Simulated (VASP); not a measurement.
# LaH3 (Fm-3m) in VASP: single point with LDA

Aim: the single point of LaH3 with LDA.

All numbers are computed with VASP 6.6.1; they aren't measurements. Logs are shortened: lines on timing, memory, paths and dates and some standing lists are left out, and cuts for length are marked.

## Step 1: The cell of the first run

It takes space group Fm-3m (No. 225, cubic). Conventional cell: a = 5.573 Å, b = 5.573 Å, c = 5.573 Å, α = 90.00°, β = 90.00°, γ = 90.00°. Within 3.2 Å of La (site symmetry m-3m) lie 14 H at 2.41 to 2.79 Å. H (site symmetry m-3m) has 8 H at 2.41 Å and 6 La at 2.79 Å within 3.2 Å. H (site symmetry -43m) has 10 H at 2.41 to 2.79 Å and 4 La at 2.41 Å within 3.2 Å.

## Step 2: Single point, LDA

INCAR

```
PREC = Accurate
ENCUT = 500
EDIFF = 1E-6
ISMEAR = 1
SIGMA = 0.1
LREAL = F
LASPH = T
NELM = 200
ALGO = Normal
ISIF = 2
LWAVE = F
LCHARG = F
NBANDS = 15
GGA_COMPAT = F
LMAXMIX = 6
```

KPOINTS

```
regular mesh
0
Gamma
  8 8 8
```

POSCAR

```
LaH3
1.0
    0.0000000000      2.7864800000      2.7864800000
    2.7864800000      0.0000000000      2.7864800000
    2.7864800000      2.7864800000      0.0000000000
La H
1 3
Direct
    0.0000000000      0.0000000000      0.0000000000
    0.5000000000      0.5000000000      0.5000000000
    0.7500000000      0.7500000000      0.7500000000
    0.2500000000      0.2500000000      0.2500000000
```

Potentials or basis: VASP PAW LDA potentials, release 64 (La, H).

Launch:

```bash
$ cat potpaw_LDA.64/La/POTCAR potpaw_LDA.64/H/POTCAR > POTCAR
$ mpirun -np 1 vasp_std > vasp.out
```

OUTCAR:

```text
PREC = Accurate
   ENCUT = 500
   EDIFF = 1E-6
   ISMEAR = 1
   LREAL = F
   LASPH = T
   NELM = 200
   ISIF = 2

 ion  position               nearest neighbor table
   1  0.000  0.000  0.000-
   2  0.500  0.500  0.500-
   3  0.750  0.750  0.750-
   4  0.250  0.250  0.250-

  LATTYP: Found a face centered cubic cell.
 ALAT       =     5.5729600000

  Lattice vectors:

 A1 = (   0.0000000000,   2.7864800000,   2.7864800000)
 A2 = (   2.7864800000,   0.0000000000,   2.7864800000)
 A3 = (   2.7864800000,   2.7864800000,   0.0000000000)

Analysis of symmetry for initial positions (statically):
=====================================================================
 Subroutine PRICEL returns:
 Original cell was already a primitive cell.

 Routine SETGRP: Setting up the symmetry group for a
 face centered cubic supercell.

 Subroutine GETGRP returns: Found 48 space group operations
 (whereof 48 operations were pure point group operations)
 out of a pool of 48 trial point group operations.

The static configuration has the point symmetry O_h .

Analysis of symmetry for dynamics (positions and initial velocities):
=====================================================================
 Subroutine PRICEL returns:
 Original cell was already a primitive cell.

 Routine SETGRP: Setting up the symmetry group for a
 face centered cubic supercell.

 Subroutine GETGRP returns: Found 48 space group operations
 (whereof 48 operations were pure point group operations)
 out of a pool of 48 trial point group operations.

The dynamic configuration has the point symmetry O_h .

 Subroutine INISYM returns: Found 48 space group operations
 (whereof 48 operations are pure point group operations),
 and found     1 'primitive' translations

----------------------------------------------------------------------------------------

                                     Primitive cell

  volume of cell :      43.2711

  direct lattice vectors                    reciprocal lattice vectors
     0.000000000  2.786480000  2.786480000    -0.179437857  0.179437857  0.179437857
     2.786480000  0.000000000  2.786480000     0.179437857 -0.179437857  0.179437857
     2.786480000  2.786480000  0.000000000     0.179437857  0.179437857 -0.179437857

  length of vectors
     3.940677807  3.940677807  3.940677807     0.310795485  0.310795485  0.310795485

  position of ions in fractional coordinates (direct lattice)
     0.000000000  0.000000000  0.000000000
     0.500000000  0.500000000  0.500000000
     0.750000000  0.750000000  0.750000000
     0.250000000  0.250000000  0.250000000

  ion indices of the primitive-cell ions
   primitive index   ion index
                 1           1
                 2           2
                 3           3
                 4           4

----------------------------------------------------------------------------------------

 KPOINTS: regular mesh

Automatic generation of k-mesh.
 Grid dimensions read from file:
 generate k-points for:    8    8    8

 Generating k-lattice:

  Cartesian coordinates                     Fractional coordinates (reciprocal lattice)
    -0.022429732  0.022429732  0.022429732     0.125000000  0.000000000  0.000000000
     0.022429732 -0.022429732  0.022429732     0.000000000  0.125000000  0.000000000
     0.022429732  0.022429732 -0.022429732     0.000000000  0.000000000  0.125000000

  Length of vectors
     0.038849436  0.038849436  0.038849436

  Shift w.r.t. Gamma in fractional coordinates (k-lattice)
     0.000000000  0.000000000  0.000000000

 Subroutine IBZKPT returns following result:
 ===========================================

 Found     29 irreducible k-points:

 Following reciprocal coordinates:
            Coordinates               Weight
  0.000000  0.000000  0.000000      1.000000
  0.125000  0.000000  0.000000      8.000000
  0.250000  0.000000  0.000000      8.000000
  0.375000  0.000000  0.000000      8.000000
  0.500000  0.000000  0.000000      4.000000
  0.125000  0.125000  0.000000      6.000000
[... 16 lines left out ...]
  0.500000  0.250000  0.125000     48.000000
 -0.375000  0.250000  0.125000     24.000000
 [... further k-points ...]
   k-points           NKPTS =     29   k-points in BZ     NKDIM =     29   number of bands    NBANDS=     15
   number of dos      NEDOS =    301   number of ions     NIONS =      4
   total plane-waves  NPLWV =  27000
   dimension x,y,z NGX =    30 NGY =   30 NGZ =   30
   dimension x,y,z NGXF=    60 NGYF=   60 NGZF=   60
   ions per type =               1   3
   NGX,Y,Z   is equivalent  to a cutoff of  12.66, 12.66, 12.66 a.u.
   NGXF,Y,Z  is equivalent  to a cutoff of  25.31, 25.31, 25.31 a.u.
 SYSTEM =  unknown system
   PREC   = accura    normal or accurate (medium, high low for compatibility)
   ISTART =      0    job   : 0-new  1-cont  2-samecut
   ICHARG =      2    charge: 1-file 2-atom 10-const
   ISPIN  =      1    spin polarized calculation?
   LNONCOLLINEAR =      F non collinear calculations
   LSORBIT =      F    spin-orbit coupling
   LASPH  =      T    aspherical Exc in radial PAW
   ENCUT  =  500.0 eV  36.75 Ry    6.06 a.u.   7.18  7.18  7.18*2*pi/ulx,y,z
   NELM   =    200;   NELMIN=  2; NELMDL= -5     # of ELM steps
   EDIFF  = 0.1E-05   stopping-criterion for ELM
   LREAL  =      F    real-space projection
   EDIFFG = 0.1E-04   stopping-criterion for IOM
   NSW    =      0    number of steps for IOM
   IBRION =     -1    ionic relax: 0-MD 1-quasi-New 2-CG
   NFREE  =      0    steps in history (QN), initial steepest desc. (CG)
   ISIF   =      2    stress and relaxation
   ISYM   =      2    0-nonsym 1-usesym 2-fastsym
   POTIM  = 0.5000    time-step for ionic-motion
   TEBEG  =    0.0;   TEEND  =   0.0 temperature during run
   PSTRESS=    0.0 pullay stress
   NELECT =      14.0000    total number of electrons
   NUPDOWN=      -1.0000    fix difference up-down
   EMIN   =  10.00;   EMAX   =-10.00  energy-range for DOS
   EFERMI =   0.00;   METHOD = LEGACY
   ISMEAR =     1;   SIGMA  =   0.10  broadening in eV -4-tet -1-fermi 0-gaus
   EFERMI_NEDOS =   21; number of points for ismear=-14 and -15
   IALGO  =     38    algorithm
   IMIX   =      4    mixing-type and parameters
     AMIX     =   0.40;   BMIX     =  1.00
     AMIX_MAG =   1.60;   BMIX_MAG =  1.00
  volume/ion in A,a.u.               =      10.82        73.00
  Fermi-wavevector in a.u.,A,eV,Ry     =   1.123876  2.123817 17.185470  1.263096
  Thomas-Fermi vector in A             =   2.260544
   LORBIT       =      0    0 simple, 1 ext, 2 COOP (PROOUT), +10 PAW based schemes
   GGA     = CA    functional components
   LHFCALC =     F    Hartree Fock is set to
   AEXX    =    0.0000 exact exchange contribution
   IVDW    =     0    specifies the selected vdW correction
   LEPSILON=     F    determine dielectric tensor
   LRPA    =     F    only Hartree local field effects (RPA)
 non-spin polarized calculation
 Methfessel and Paxton  Order N= 1 SIGMA  =   0.10
  energy-cutoff  :      500.00
  volume of cell :       43.27
 maximum number of plane-waves:      1121
 NGX is ok and might be reduce to    30

 number of electron      13.9999998 magnetization

 Free energy of the ion-electron system (eV)
  ---------------------------------------------------
  ext. energy  EPLUGINS =         0.00000000
  ---------------------------------------------------
  free energy    TOTEN  =       -18.58477665 eV

  energy without entropy =      -18.58489661  energy(sigma->0) =      -18.58481664

 E-fermi :   7.6188     XC(G=0): -10.2965

 val. band max:        7.2707923037   @ k =   0.1250   0.0000   0.0000
 cond. band min:       7.6591422237   @ k =   0.5000   0.0000   0.0000
 fundamental gap:      0.3883499199
 Fermi energy:         7.6187688733

 k-point     1 :       0.0000    0.0000    0.0000
  band No.  band energies     occupation
      1     -25.6656      2.00000
      2      -8.9429      2.00000
      3      -8.9429      2.00000
      4      -8.9429      2.00000
      5      -0.4568      2.00000
      6       4.6527      2.00000
      7       7.8208     -0.01494
      8       7.8208     -0.01494
      9       7.8208     -0.01494
     10       8.1499     -0.00000
     11       8.6661     -0.00000
     12       8.6661     -0.00000
     13       8.6661     -0.00000
     14       9.2421     -0.00000
     15       9.2421     -0.00000

 k-point     2 :       0.1250    0.0000    0.0000
  band No.  band energies     occupation
      1     -25.6469      2.00000
      2      -9.1441      2.00000
      3      -8.9622      2.00000
      4      -8.9622      2.00000
      5      -0.0708      2.00000
      6       4.1448      2.00000
      7       7.2708      2.00001
      8       7.9212     -0.00016
      9       7.9212     -0.00016
     10       8.4513     -0.00000
     11       8.6449     -0.00000
     12       8.6449     -0.00000
     13       9.2415     -0.00000
     14       9.2450     -0.00000
     15       9.2476     -0.00000

 k-point     3 :       0.2500    0.0000    0.0000
  band No.  band energies     occupation
      1     -25.6012      2.00000
      2      -9.5860      2.00000
      3      -9.0083      2.00000
      4      -9.0083      2.00000
      5       0.8065      2.00000
      6       3.4897      2.00000
      7       6.2601      2.00000
      8       7.9586     -0.00002
      9       7.9586     -0.00002
     10       8.6519     -0.00000
     11       8.6519     -0.00000
     12       8.9828     -0.00000
     13       9.2097     -0.00000
     14       9.2097     -0.00000
     15       9.2493     -0.00000
[... 343 lines left out ...]
 k-point    23 :       0.5000    0.2500    0.1250
  band No.  band energies     occupation
      1     -25.5297      2.00000
      2      -9.8860      2.00000
      3      -9.3570      2.00000
      4      -9.1318      2.00000
      5       2.2060      2.00000
      6       3.0617      2.00000
      7       4.1684      2.00000
      8       8.2356     -0.00000
      9       8.5922     -0.00000
     10       8.7494     -0.00000
     11       8.8801     -0.00000
     12       9.0809     -0.00000
     13       9.0886     -0.00000
     14       9.1827     -0.00000
     15       9.6071     -0.00000

 k-point    24 :      -0.3750    0.2500    0.1250
  band No.  band energies     occupation
      1     -25.5141      2.00000
      2      -9.9663      2.00000
      3      -9.4055      2.00000
      4      -9.1624      2.00000
      5       2.3586      2.00000
      6       3.2213      2.00000
      7       3.9813      2.00000
      8       8.1374     -0.00000
      9       8.5993     -0.00000
     10       8.7464     -0.00000
     11       8.8701     -0.00000
     12       9.1029     -0.00000
     13       9.1272     -0.00000
     14       9.1311     -0.00000
     15       9.5334     -0.00000

 [... further k-points ...]

------------------------ aborting loop because EDIFF is reached ----------------------------------------

  FORCE on cell =-STRESS in cart. coord.  units (eV):
  Direction    XX          YY          ZZ          XY          YZ          ZX
  --------------------------------------------------------------------------------------
  -------------------------------------------------------------------------------------
  Total       -1.3005061     -1.3005061     -1.3005061      0.0000000     -0.0000000      0.0000000
  in kB      -48.1532030    -48.1532030    -48.1532030      0.0000000     -0.0000000      0.0000000
  external PRESSURE =     -48.1532030 kB  Pullay stress =       0.0000000 kB

 VOLUME and BASIS-vectors are now :
 -----------------------------------------------------------------------------
  energy-cutoff  :      500.00
  volume of cell :       43.27
      direct lattice vectors                 reciprocal lattice vectors
     0.000000000  2.786480000  2.786480000    -0.179437857  0.179437857  0.179437857
     2.786480000  0.000000000  2.786480000     0.179437857 -0.179437857  0.179437857
     2.786480000  2.786480000  0.000000000     0.179437857  0.179437857 -0.179437857

 POSITION                                       TOTAL-FORCE (eV/Angst)
 -----------------------------------------------------------------------------------
      0.00000      0.00000      0.00000         0.000000     -0.000000      0.000000
      2.78648      2.78648      2.78648         0.000000     -0.000000      0.000000
      4.17972      4.17972      4.17972         0.000000     -0.000000      0.000000
      1.39324      1.39324      1.39324        -0.000000      0.000000     -0.000000
 -----------------------------------------------------------------------------------
    total drift:                                0.000000     -0.000000     -0.000000

  FREE ENERGIE OF THE ION-ELECTRON SYSTEM (eV)
  ---------------------------------------------------
  free  energy   TOTEN  =       -18.5847766539 eV

  energy  without entropy=      -18.5848966074  energy(sigma->0) =      -18.58481664
```

Wall time 20 s (1 thread of Intel Xeon (Emerald Rapids), shared host); peak memory 0.17 GiB.

Results:

* Free energy: -18.5848 eV
* Pressure: -4.8 GPa
* Band gap on the k mesh: zero (bands 7 and 8 overlap by 0.16 eV)

Caveat: the cell stands under tension; spin-orbit coupling is left out, which moves the levels of the heavy elements.

The gap in the log of VASP goes by the Fermi energy; the results here count the filled bands.